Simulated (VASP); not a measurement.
Runs of VASP 6.6.1 on Ti. The structure is that of space group P6_3/mmc (No. 194), or close to it. The cells are those of the table. 

```tsv
cell	further INCAR settings	gap on the mesh (eV)	pressure (GPa)
a = 2.832, b = 2.832, c = 5.061 Å, angles 90.0, 90.0, 120.0°, 2 atoms	ALGO = Fast; EDIFF = 1e-06; NBANDS = 19	none	-5.7
a = 3.068, b = 3.068, c = 4.311 Å, angles 90.0, 90.0, 120.0°, 2 atoms	ALGO = Fast; EDIFF = 1e-07; NBANDS = 19	none	-5.0
a = 2.714, b = 2.714, c = 5.061 Å, angles 90.0, 90.0, 120.0°, 2 atoms	ALGO = Fast; EDIFF = 1e-06; NBANDS = 19	none	3.5
a = 3.186, b = 3.186, c = 4.311 Å, angles 90.0, 90.0, 120.0°, 2 atoms	ALGO = Fast; EDIFF = 1e-07; NBANDS = 19	none	(c)
a = 2.832, b = 2.832, c = 4.686 Å, angles 90.0, 90.0, 120.0°, 2 atoms	ALGO = Fast; EDIFF = 1e-06; NBANDS = 19	none	3.0
a = 2.832, b = 2.832, c = 4.873 Å, angles 90.0, 90.0, 120.0°, 2 atoms	ALGO = Fast; EDIFF = 1e-06; NBANDS = 19	none	(a)
a = 2.950, b = 2.950, c = 5.061 Å, angles 90.0, 90.0, 120.0°, 2 atoms	ALGO = Fast; EDIFF = 1e-06; NBANDS = 19	none	-12.4
a = 3.068, b = 3.068, c = 4.499 Å, angles 90.0, 90.0, 120.0°, 2 atoms	ALGO = Fast; EDIFF = 1e-06; NBANDS = 19	none	(b)
```

Alike in all rows: task single point; level PBEsol; potentials or basis VASP PAW PBE potentials, release 64 (Ti_sv); no spin polarisation; k mesh 18 × 18 × 10; cutoff (eV) 520; smearing gaussian 0.15 eV.

Question: Estimate the missing entries.

Answer: (a) -1.7; (b) -9.2; (c) -11.1.

Caveats: the PAW data sets were made with another functional, which shifts forces and pressure a little; the stress differs along the axes, from -13 to -2 GPa (at least some runs); the stress differs along the axes, from -9 to 2 GPa (at least some runs); the stress differs along the axes, from -6 to 8 GPa (at least some runs); the stress differs along the axes, from -15 to -4 GPa (at least some runs); the stress differs along the axes, from -0 to 5 GPa (at least some runs); the stress differs along the axes, from -7 to 1 GPa (at least some runs).

A gap of «none» marks levels without a gap at the run's occupations.

Timing: 8 timed runs behind this (PBEsol single point; inputs of 2 atoms) needed 3.5 to 4.4 min of wall time each (median 4.2 min), on one MPI rank of AMD EPYC 9R45 (Zen 5). Launch command: `mpirun -np 1 vasp_std > vasp.out`. The hosts were shared with other jobs.
